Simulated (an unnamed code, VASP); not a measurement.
**Two plane-wave programs on Ti2S3**

```
Ti S
1.0
     7.80479    0.00000    0.00000
    -3.90240    6.75915    0.00000
     0.00000    0.00000    3.63207
Ti S
2 3
Direct
  0.33333 0.66667 0.00000
  0.66667 0.33333 0.00000
  0.50000 0.00000 0.00000
  0.00000 0.50000 0.00000
  0.50000 0.50000 0.00000
```

Alike in both runs: functional PBE; k mesh 3 × 3 × 6; occupations gaussian, width 0.1 eV; collinear spin.

The unnamed code relaxed the structure, and its values are those at the end. VASP's run is a single point on that final structure, the one shown.

|  | VASP | unnamed code |
| --- | --- | --- |
| version | VASP 6.6.1 | unnamed code |
| potentials or method | VASP PAW PBE potentials, release 64 (Ti_sv, S) | scalar-relativistic, plane waves, PAW |
| plane-wave cutoff (eV) | 500 | 420 |
| valence electrons in the cell | 42 | 42 |

The unnamed code gave:

* gap on the k mesh at the Fermi level (eV): none
* pressure (GPa): -0.2
* net moment per atom (μB): 0.40
* size of the moment on the site where the two differ most (μB): 0.68

Which values does VASP return?

gap on the k mesh at the Fermi level (eV): none; pressure (GPa): -0.2; net moment per atom (μB): 0.40; size of the moment on the site where the two differ most (μB): 0.82.

Site moments also hang on the region over which each program counts them. A gap of «none» marks a metal or a gap that the smearing closes.

Time and hardware:

- unnamed code: 49 s of wall time on 1 thread of an Intel Xeon at 2.5 GHz (Skylake/Cascade Lake), started by `dft run input.yaml --threads 1 --pin off --max-ram 2560MiB --backend cpu --events-out ev --progress --plain --runs-dir out`.

Each time is that of a single run on a host shared with other jobs, which can slow it. The unnamed code's time covers its whole relaxation, of 2 steps. The unnamed code was a development build. These times show the scale of the cost.
